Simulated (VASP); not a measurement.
Input of a VASP 6.6.1 run:

Contents of INCAR:

```
PREC     = Accurate       # precision mode
ENCUT    = 520            # plane-wave cutoff, eV
EDIFF    = 1E-6           # SCF threshold, eV
ISMEAR   = 0              # smearing method
SIGMA    = 0.05           # smearing width, eV
LREAL    = Auto         
LASPH    = True           # aspherical terms in the spheres
NELM     = 80             # most SCF steps
ALGO     = Normal         # electronic algorithm
ISIF     = 2              # what is computed and relaxed
LWAVE    = False          # write WAVECAR
LCHARG   = False          # write CHGCAR
GGA      = PE             # functional
IVDW     = 12             # dispersion correction
NBANDS   = 162            # bands
NELECT   = 252.0
```

Contents of KPOINTS:

```
Automatic mesh
0
Gamma
  1 1 1
```

Contents of POSCAR:

```
AlSi62
1.0
   10.8600000000      0.0000000000      0.0000000000
    0.0000000000     10.8600000000      0.0000000000
    0.0000000000      0.0000000000     10.8600000000
Si Al
62 1
Direct
    0.4927537955     -0.0070310955      0.0044386755
    0.6234213990      0.1237805216      0.1244990542
    0.7508887492      0.2510569999      0.0004552768
    0.8809839879      0.3813007997      0.1216419092
    0.7481696296      0.0014649352      0.2512847002
    0.8756548455      0.1272198921      0.3742114317
   -0.0017895462      0.0001157745      0.0013848624
    0.1245815322      0.1251747660      0.1253396174
    0.2494204221      0.2498622905      0.0004552933
    0.3764450907      0.3731179725      0.1263637967
    0.4999315315      0.4983949087      0.0012915837
    0.6248068420      0.6248974342      0.1252938645
    0.7497002252      0.7495613979      0.0004550485
    0.8728553720      0.8766518690      0.1263919213
    0.2485916150      0.0003976482      0.2518229750
    0.3757236918      0.1247053044      0.3765886128
    0.5012954569      0.2485256914      0.2513975582
    0.6271502349      0.3758651433      0.3743620503
    0.7526427197      0.5015559210      0.2485963334
    0.8809280719      0.6284886714      0.3689609428
    0.4980813807     -0.0017345886      0.5034721335
    0.6243837152      0.1246788863      0.6254532420
    0.7498037363      0.2498733049      0.5001068298
    0.8754766823      0.3757620150      0.6228723040
    0.7463377091     -0.0017033096      0.7518405343
    0.8733252091      0.1245431227      0.8742350094
    0.0092536159      0.5094362302     -0.0043024426
    0.3623477264      0.8627195015      0.1270136899
    0.0012908787      0.2530160622      0.2486449265
    0.1283200575      0.3811974940      0.3690054075
    0.2541956232      0.5093366546      0.2406824372
    0.3765692692      0.6237547038      0.3767979196
    0.5001171455      0.7490187511      0.2517631273
    0.6245642622      0.8759257377      0.3767172052
   -0.0014870579      0.0013640581      0.5017354069
    0.1253052179      0.1238013546      0.6263375004
    0.2496012801      0.2510866367      0.4991750627
    0.3756374327      0.3736131745      0.6255427884
    0.5012277617      0.4987550106      0.5016936825
    0.6233206977      0.6257627215      0.6264407126
    0.7509048124      0.7496896269      0.4992325316
    0.8732946272      0.8758911597      0.6256266232
    0.2455410035     -0.0069228501      0.7569408396
    0.3724953547      0.1212594046      0.8774115802
    0.4981691062      0.2467862897      0.7518129908
    0.6244484758      0.3736068257      0.8743262928
    0.7481116640      0.4988233138      0.7485864260
    0.8729823257      0.6237287559      0.8733212869
    0.0091693704      0.7545587005      0.2407861704
    0.1235679872      0.8767578796      0.3770013525
    0.0011950357      0.5014086709      0.4972581519
    0.1245870074      0.6248375974      0.6249307437
    0.2494159538      0.7495619885      0.5000806212
    0.3723414018      0.8725746297      0.6287597653
   -0.0014539010      0.2484592279      0.7487231885
    0.1235804393      0.3731603974      0.8734227527
    0.2486104068      0.4983974528      0.7497808991
    0.3624036670      0.6231463759      0.8872966565
    0.4926342125      0.7457593249      0.7572088523
    0.6209984579      0.8726136217      0.8775815173
   -0.0016799073      0.7488880691      0.7499233012
    0.1231141149      0.8629261482      0.8871885464
    0.1633638743      0.6636692214      0.0866016248
```

Potentials or basis: VASP PAW PBE potentials, release 64 (Si, Al).

Command:

```bash
$ cat potpaw_PBE.64/Si/POTCAR potpaw_PBE.64/Al/POTCAR > POTCAR
$ mpirun -np 1 vasp_gam > vasp.out
```

Predict the dispersion energy per atom.

-0.313 eV.

What does it give for the largest force?

0.012 eV/Å.

Forces on the atoms (eV/Å):
```
Si  -0.009 -0.002 -0.003
Si  -0.002 -0.004 -0.002
Si   0.000 -0.005  0.001
Si   0.003  0.000 -0.004
Si   0.005  0.003  0.001
Si  -0.004  0.004  0.004
Si   0.003  0.003 -0.005
Si   0.002 -0.002 -0.006
Si   0.001 -0.002 -0.002
Si   0.000 -0.002  0.000
Si   0.002  0.004  0.001
Si   0.003 -0.001 -0.006
Si   0.001 -0.002  0.000
Si  -0.001  0.000 -0.002
Si   0.003 -0.004 -0.005
Si   0.001 -0.002  0.005
Si  -0.002  0.005  0.000
Si   0.002 -0.005  0.001
Si   0.001  0.002  0.002
Si   0.009  0.006 -0.005
Si   0.000  0.001  0.000
Si   0.001 -0.001 -0.001
Si  -0.004 -0.002  0.001
Si   0.001 -0.002 -0.002
Si   0.000 -0.001  0.004
Si  -0.001  0.001  0.000
Si  -0.002  0.004 -0.006
Si  -0.001  0.002  0.005
Si  -0.001  0.000  0.002
Si   0.002  0.004 -0.003
Si   0.004  0.006  0.002
Si  -0.001 -0.003  0.007
Si  -0.002 -0.001 -0.003
Si  -0.003  0.003 -0.001
Si   0.002  0.005 -0.006
Si   0.000 -0.003  0.003
Si  -0.005 -0.006 -0.004
Si   0.009 -0.005 -0.001
Si  -0.001  0.005 -0.006
Si   0.000 -0.005  0.002
Si  -0.004 -0.004 -0.001
Si   0.000  0.004  0.001
Si   0.007  0.004  0.003
Si  -0.005  0.007  0.003
Si  -0.004 -0.004  0.006
Si   0.000 -0.003 -0.006
Si   0.004  0.003  0.004
Si  -0.002 -0.001  0.002
Si   0.000 -0.005 -0.002
Si  -0.001  0.001  0.003
Si  -0.001  0.001 -0.003
Si   0.004  0.000 -0.001
Si   0.000 -0.002  0.000
Si  -0.001 -0.002 -0.004
Si  -0.002  0.004  0.002
Si  -0.002 -0.002  0.001
Si  -0.007  0.004  0.004
Si  -0.002 -0.003  0.008
Si   0.002  0.011 -0.001
Si   0.006 -0.005  0.000
Si   0.000 -0.003  0.001
Si  -0.007 -0.001  0.009
Al   0.001  0.001  0.001
```

Caveat: the k points lie up to 0.58 Å⁻¹ apart; the cell carries a net charge on a neutralising background, which shifts energy and pressure.

The PBE+D3(BJ) single point behind this (63 atoms in its input) needed 15 min of wall time on one MPI rank of Intel Xeon 8259CL. The host was shared with other jobs.
